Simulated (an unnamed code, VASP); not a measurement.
Two plane-wave programs on AlP5

Contents of INCAR:

```
SYSTEM = AlP5
PREC = Accurate
ENCUT = 600
EDIFF = 1E-6
ISMEAR = 0
SIGMA = 0.1
LREAL = .False.
LASPH = .True.
NELM = 80
ALGO = Normal
ISIF = 3
LWAVE = .False.
LCHARG = .False.
GGA = PE
IBRION = 2
NSW = 90
EDIFFG = -0.04
```

Contents of KPOINTS:

```
Automatic mesh
0
Gamma
  4 4 4
  0 0 0
```

The input POSCAR:

```
AlP5
1.0
    0.0000000000      3.8753257600      3.8753257600
    3.8753257600      0.0000000000      3.8753257600
    3.8753257600      3.8753257600      0.0000000000
Al P
1 5
Direct
    0.0000000000      0.0000000000      0.0000000000
    0.3750000000      0.3750000000      0.8750000000
    0.3750000000      0.8750000000      0.3750000000
    0.8750000000      0.3750000000      0.3750000000
    0.3750000000      0.3750000000      0.3750000000
    0.7500000000      0.7500000000      0.7500000000
```

Input for the unnamed code:

```yaml
crystal:
  lattice:
    - [0.0, 3.87532576, 3.87532576]
    - [3.87532576, 0.0, 3.87532576]
    - [3.87532576, 3.87532576, 0.0]
  atoms:
    - { symbol: Al, position: [0.0, 0.0, 0.0] }
    - { symbol: P, position: [0.375, 0.375, 0.875] }
    - { symbol: P, position: [0.375, 0.875, 0.375] }
    - { symbol: P, position: [0.875, 0.375, 0.375] }
    - { symbol: P, position: [0.375, 0.375, 0.375] }
    - { symbol: P, position: [0.75, 0.75, 0.75] }
basis:
  ecutwfc: 420
kpoints:
  mp_grid: { grid: [4, 4, 4] }
hamiltonian:
  xc: pbe
scf:
  occupations: { method: gaussian, width: 0.1 }
  lower_state_search: "off"
output:
  forces: true
  stress: true
  eigenvalues: true
relax:
  adjacent_minimum: "off"
  f_tol: 0.04
  max_steps: 70
  cell: { stress_tol: 0.4 }
```

Change from the starting cell: species swapped into the Be5Au type (F-43m, No. 216).

Alike in both runs: task relaxation of cell and atoms; functional PBE; k mesh 4 × 4 × 4; occupations gaussian, width 0.1 eV; no spin polarisation.

|  | VASP | unnamed code |
| --- | --- | --- |
| version | VASP 6.6.1 | unnamed code |
| potentials or method | VASP PAW PBE potentials, release 64 (Al, P), cutoff 600 eV | scalar-relativistic, plane waves, PAW |
| valence electrons in the cell | 28 | 28 |

|  | VASP | unnamed code | unnamed code less VASP |
| --- | --- | --- | --- |
| gap on the k mesh at the Fermi level, each at its own relaxed structure (eV) | none | none | - |
| relaxed volume (Å³/atom) | 15.12 | 15.14 | +0.019 |
| relaxed cell length with the largest relative difference (Å) | 5.044 | 5.046 | +0.0021 |

A gap of «none» marks a metal or a gap that the smearing closes.

Noted on VASP's run: the volume moved by over 15 %.

How long it took:

|  | unnamed code | VASP |
| --- | --- | --- |
| wall time | 49 s | not given |
| run on | 1 thread | 1 core |
| processor | Intel Xeon at 2.5 GHz (Skylake/Cascade Lake) | Intel Xeon 6975P-C |
| launch command | `dft run input.yaml --threads 1 --pin off --max-ram 2560MiB --backend cpu --events-out ev --progress --plain --runs-dir out` | `mpirun -np 1 vasp_std > vasp.out` |

Each run was timed once on a shared host, so it is rough. The unnamed code's time covers its whole relaxation, of 6 steps. The unnamed code was a development build.
